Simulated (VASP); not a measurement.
**ZnO: single point with PBE+D3(BJ)**

System: ZnO, a slab with vacuum.

```xyz
4
Lattice="3.2719 0.0000 0.0000 -1.6359 2.8335 0.0000 0.0000 0.0000 17.5000" Properties=species:S:1:pos:R:3 pbc="T T T"
Zn    0.0000    1.8890    4.5000
Zn   -0.2727    2.3613    8.7000
O     1.6359    0.9445    4.5000
O    -1.9086    3.3058    8.7000
```

This cell differs from its parent crystal: layers slid over each other.

| Quantity | Value |
| --- | --- |
| Program | VASP 6.6.1 |
| Task | single point |
| Functional | PBE |
| Dispersion | D3(BJ) |
| Potentials or basis | VASP PAW PBE potentials, release 64 (Zn, O) |
| Cutoff | 520 eV |
| k mesh | 9 × 9 × 1 |
| Occupations | gaussian, width 0.05 eV |
| Spin | no spin polarisation |

```yaml
Largest_force: 0.065 eV/Å
Band_gap_on_the_k_mesh: 1.35 eV
Dispersion_energy_per_atom: -0.104 eV
```

Forces in eV/Å, atoms in the order of the input:
```
Zn   0.002 -0.004  0.065
Zn  -0.002  0.004 -0.065
O   -0.002 -0.001  0.007
O    0.002  0.001 -0.007
```

Levels at points of the mesh, in eV from the valence-band top:
```
           k point  band 14  band 15  band 16  band 17  band 18  band 19  band 20  band 21  band 22  band 23
(0.00, 0.00, 0.00)    -2.41     0.00     0.00     0.00     0.00     1.35     2.10     4.46     5.13     5.57
```

Run time: 5.3 min on 1 thread of Intel Xeon 8259CL, on a shared host, peak memory 0.37 GiB.

Caveat: the cell differs from its parent crystal (layers slid over each other).
